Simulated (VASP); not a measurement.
A run of VASP 6.6.1:

INCAR

```
SYSTEM = Si4Se3
PREC = Accurate ; ENCUT = 500
EDIFF = 1E-6 ; ISMEAR = 0
SIGMA = 0.2 ; LREAL = .False.
LASPH = .True. ; NELM = 120
ALGO = Normal ; ISIF = 2
LWAVE = .False. ; LCHARG = .False.
GGA = PE ; NBANDS = 26
GGA_COMPAT = .False.
```

File KPOINTS:

```
Automatic mesh
0
Gamma
  3 3 3
  0 0 0
```

The input POSCAR:

```
Si4Se3
1.0
    3.3096680411      1.9108377328      4.5071196672
   -3.3096680411      1.9108377328      4.5071196672
    0.0000000000     -3.8216754706      4.5071196650
Si Se
4 3
Direct
    0.3009086488      0.2555670275      0.6541908466
    0.6541908466      0.3009086488      0.2555670275
    0.2555670275      0.6541908466      0.3009086488
    0.1518296269      0.1518296269      0.1518296269
    0.1766001334     -0.0488693605      0.5823886075
    0.5823886075      0.1766001334     -0.0488693605
   -0.0488693605      0.5823886075      0.1766001334
```

Potentials or basis: VASP PAW PBE potentials, release 64 (Si, Se).

Command:

```sh
$ cat potpaw_PBE.64/Si/POTCAR potpaw_PBE.64/Se/POTCAR > POTCAR
$ mpirun -np 1 vasp_std > vasp.out
```

Hardware: 1 thread of Intel Xeon 8259CL, on a shared host.

Problem. How long does it take, and how much memory?

Solution. Wall time 71 s on 1 thread of Intel Xeon 8259CL, on a shared host, peak memory 0.3 GiB. Counts: scf iterations 14, k points 6.
